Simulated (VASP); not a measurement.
Wanted: the native input for a VASP 6.6.1 run.

- Task: single point
- Functional: BLYP
- Potentials or basis: VASP PAW PBE potentials, release 64 (Sc_sv, Al)
- Cutoff: 500 eV
- k mesh: 7 × 7 × 7
- Occupations: fermi-dirac, width 0.15 eV
- Spin: no spin polarisation
- Dipole correction: no
- Further INCAR settings: ALGO = Normal; EDIFF = 1e-06; NBANDS = 18

The structure of ScAl3 lies in POSCAR:

```
ScAl3
1.0
   -2.0128000000      2.0128000000      4.4232000000
    2.0128000000     -2.0128000000      4.4232000000
    2.0128000000      2.0128000000     -4.4232000000
Sc Al
1 3
Direct
    0.0000000000      0.0000000000      0.0000000000
    0.7500000000      0.2500000000      0.5000000000
    0.2500000000      0.7500000000      0.5000000000
    0.5000000000      0.5000000000      0.0000000000
```

One way to write it, as run:

INCAR

```
PREC     = Accurate       # precision mode
ENCUT    = 500            # plane-wave cutoff, eV
EDIFF    = 1E-6           # SCF threshold, eV
ISMEAR   = -1             # smearing method
SIGMA    = 0.15           # smearing width, eV
LREAL    = F              # projectors in reciprocal space
LASPH    = T              # aspherical terms in the spheres
NELM     = 120            # most SCF steps
ALGO     = Normal         # electronic algorithm
ISIF     = 2              # what is computed and relaxed
LWAVE    = F              # write WAVECAR
LCHARG   = F              # write CHGCAR
GGA      = B5             # functional
ALDAX    = 1.0          
AGGAX    = 1.0          
AGGAC    = 1.0          
ALDAC    = 0.0          
NBANDS   = 18             # bands
GGA_COMPAT= F
```

KPOINTS

```
Automatic mesh
0
Gamma
  7 7 7
```

Potentials or basis: VASP PAW PBE potentials, release 64 (Sc_sv, Al).

Command:

```bash
$ cat potpaw_PBE.64/Sc_sv/POTCAR potpaw_PBE.64/Al/POTCAR > POTCAR
$ mpirun -np 1 vasp_std > vasp.out
```

It gave:

```yaml
Pressure: 2.7 GPa
Band_gap_on_the_k_mesh: zero (bands 10 and 11 overlap by 2.10 eV)
```

Caveat: the PAW data sets were made with another functional, which shifts forces and pressure a little.

It took 98 s on 1 thread of Intel Xeon 8481C (shared host), peak memory 0.26 GiB.
